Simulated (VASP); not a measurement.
**Co: single point with PBE**

Co:

```xyz
2
Lattice="0.0000 2.4626 2.4626 2.4626 0.0000 2.4626 2.4626 2.4626 0.0000" Properties=species:S:1:pos:R:3 pbc="T T T"
Co    0.6157    0.6157    0.6157
Co    4.3096    4.3096    4.3096
```

```json
{
 "Program": "VASP 6.6.1",
 "Task": "single point",
 "Functional": "PBE",
 "Potentials or basis": "VASP PAW PBE potentials, release 64 (Co)",
 "Cutoff": "520 eV",
 "k mesh": "18 × 18 × 18",
 "Occupations": "fermi-dirac, width 0.1 eV",
 "Spin": "no spin polarisation",
 "Dipole correction": "no",
 "Further INCAR settings": "ALGO = Normal; EDIFF = 1e-06; NBANDS = 16"
}
```

The pressure is -1.0 GPa. The band gap on the k mesh is zero (band 9 reaches 6.74 eV, above the bottom of band 10 at 5.97 eV).

Levels at points of the mesh, in eV from the Fermi level:
```tsv
k point	band 5	band 6	band 7	band 8	band 9	band 10	band 11	band 12	band 13	band 14
(0.00, 0.00, 0.00)	-2.83	-2.83	-1.03	-1.03	-1.03	0.29	0.29	13.26	13.26	13.26
(0.50, 0.00, 0.00)	-2.83	-2.83	-1.47	-0.58	-0.58	0.09	0.09	1.47	9.72	9.72
(0.50, 0.50, 0.00)	-1.99	-1.99	-1.31	-1.31	0.26	0.26	1.86	1.86	4.91	4.91
```

Run time: 81 s on 1 thread of Intel Xeon 6975P-C, on a shared host, peak memory 0.21 GiB.

Caveat: the run has no spin polarisation. Spin polarisation is off, so any magnetic state and its effect on volume and gap are missing.
